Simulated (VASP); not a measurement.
Write the native input for VASP 6.6.1 that does the following.

```yaml
Task: single point
Functional: PBE
Dispersion: D3(BJ)
Potentials_or_basis: VASP PAW PBE potentials, release 64 (Al, Cl, H)
Cutoff: 400 eV
k_mesh: 3 × 2 × 1
Occupations: gaussian, width 0.15 eV
Spin: no spin polarisation
Dipole_correction: no
Further_INCAR_settings: ALGO = Normal; EDIFF = 1e-06; NBANDS = 47; NELMDL = -8
```

The structure of Al18HCl lies in POSCAR:

```
Al18HCl
1.0
    5.7275650000      0.0000000000      0.0000000000
    4.2956740000      7.4403250000      0.0000000000
    0.0000000000      0.0000000000     15.6765370000
Al Cl H
18 1 1
Direct
    0.1666665958      0.1111111410      0.0637895984
    0.6666666831      0.1111111410      0.0637895984
    0.1666667458      0.4444444295      0.0637895984
    0.6666666585      0.4444444295      0.0637895984
    0.1666666204      0.7777778524      0.0637895984
    0.6666667077      0.7777778524      0.0637895984
   -0.1675891928      0.2213682870      0.2142309874
    0.3318168573      0.2222038688      0.2205640187
   -0.1641113579      0.5551695658      0.2188848851
    0.3325423986      0.5547522454      0.2144086414
   -0.1724907320      0.8907170050      0.2163498227
    0.3379096383      0.8868486256      0.2149919973
    0.0004501370      0.0032315793      0.3648890696
    0.4964061565      0.0100457977      0.3988759125
   -0.0215164609      0.3420990347      0.3676502661
    0.5037558330      0.3380414162      0.3651480553
   -0.0144391405      0.6806859915      0.3667912116
    0.4946870413      0.6705371069      0.3668452414
    0.4038980602      0.1248022096      0.5369224721
    0.1276519831      0.3462015436      0.4607447423
```

One way to write it, as run:

INCAR

```
SYSTEM = Al18HCl
PREC     = Accurate       ! precision mode
ENCUT    = 400            ! plane-wave cutoff, eV
EDIFF    = 1E-6           ! SCF threshold, eV
ISMEAR   = 0              ! smearing method
SIGMA    = 0.15           ! smearing width, eV
LREAL    = .False.        ! projectors in reciprocal space
LASPH    = .True.         ! aspherical terms in the spheres
NELM     = 120            ! most SCF steps
ALGO     = Normal         ! electronic algorithm
ISIF     = 2              ! what is computed and relaxed
LWAVE    = .False.        ! write WAVECAR
LCHARG   = .False.        ! write CHGCAR
GGA      = PE             ! functional
IVDW     = 12             ! dispersion correction
NBANDS   = 47             ! bands
GGA_COMPAT= .False.      
NELMDL   = -8
```

KPOINTS

```
regular mesh
0
Gamma
  3 2 1
  0 0 0
```

Potentials or basis: VASP PAW PBE potentials, release 64 (Al, Cl, H).

Run with:

```console
$ cat potpaw_PBE.64/Al/POTCAR potpaw_PBE.64/Cl/POTCAR potpaw_PBE.64/H/POTCAR > POTCAR
$ mpirun -np 1 vasp_std > vasp.out
```

Results of the run:

```json
{
 "Largest force": "0.924 eV/Å",
 "Band gap on the k mesh": "zero (bands 31 and 32 overlap by 0.13 eV)",
 "Dispersion energy per atom": "-0.215 eV"
}
```

Caveat: the k points lie up to 0.42 Å⁻¹ apart; there is no dipole correction, which matters where the two faces differ.

It took 3.7 min on 1 thread of Intel Xeon 8481C, on a shared host, peak memory 0.53 GiB.
